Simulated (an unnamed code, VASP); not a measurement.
GaP in VASP and in the unnamed code

The input INCAR:

```
PREC = Accurate
ENCUT = 400
EDIFF = 1E-6
ISMEAR = 0
SIGMA = 0.05
LREAL = False
LASPH = True
NELM = 120
ALGO = Normal
ISIF = 2
LWAVE = False
LCHARG = True
LDIPOL = True
IDIPOL = 3
DIPOL = 0.5 0.5 0.360
GGA = PE
IVDW = 12
LELF = True
LVHAR = True
LVACPOTAV = True
NBANDS = 26
GGA_COMPAT = False
NELMDL = -8
```

KPOINTS

```
Automatic mesh
0
Gamma
  9 9 1
```

The input POSCAR:

```
GaP
1.0
    3.8812078748      0.0000000000      0.0000000000
   -1.9406039374      3.3612246170      0.0000000000
    0.0000000000      0.0000000000     18.2936109799
Ga P
2 2
Direct
    0.3333333333      0.6666666667      0.2676784532
    0.6666666667      0.3333333333      0.4730400679
    0.6666666667      0.3333333333      0.2459875202
    0.3333333333      0.6666666667      0.4513491349
```

Input for the unnamed code:

```yaml
crystal:
  lattice:
    - [3.8812078748, 0.0, 0.0]
    - [-1.9406039374, 3.361224617, 0.0]
    - [0.0, 0.0, 18.2936109799]
  atoms:
    - { symbol: Ga, position: [0.3333333333, 0.6666666667, 0.2676784532] }
    - { symbol: P, position: [0.6666666667, 0.3333333333, 0.2459875202] }
    - { symbol: Ga, position: [0.6666666667, 0.3333333333, 0.4730400679] }
    - { symbol: P, position: [0.3333333333, 0.6666666667, 0.4513491349] }
basis:
  ecutwfc: 420
kpoints:
  mp_grid: { grid: [9, 9, 1] }
hamiltonian:
  xc: pbe
  pseudopotentials: { kind: paw, paw: { folder: soft_1 } }
  dispersion: d3bj
scf:
  occupations: { method: gaussian, width: 0.05 }
output:
  forces: true
  eigenvalues: true
efield:
  axis: 3
  dipole_correction: true
  ramp_width: 0.04
```

Alike in both runs: task single point; functional PBE; dispersion D3(BJ); k mesh 9 × 9 × 1; occupations gaussian, width 0.05 eV; no spin polarisation.

|  | VASP | unnamed code |
| --- | --- | --- |
| version | VASP 6.6.1 | unnamed code |
| potentials or method | VASP PAW PBE potentials, release 64 (Ga_d, P), cutoff 400 eV | scalar-relativistic, plane waves, PAW |
| valence electrons in the cell | 36 | 36 |

```csv
,VASP,unnamed code,unnamed code less VASP
gap on the k mesh at the Fermi level (eV),0.89,0.88,-0.011
least direct gap on the mesh (eV),1.13,1.12,-0.001
rms of the force components (eV/Å),0.076,0.074,-0.0011
```

Run times:

|  | VASP | unnamed code |
| --- | --- | --- |
| wall time | not given | 7.5 s |
| run on | 1 core | 1 thread |
| processor | Intel Xeon 8259CL | AMD EPYC 7R43 (Zen 3) |
| launch command | `mpirun -np 1 vasp_std > vasp.out` | `dft run input.yaml --threads 1 --pin off --max-ram 3072MiB --backend cpu --events-out ev --progress --plain --runs-dir out` |

Each time is that of a single run on a shared host, so it is rough. A run may also have computed things that aren't shown. The unnamed code was a development build. These times show the scale of the cost.
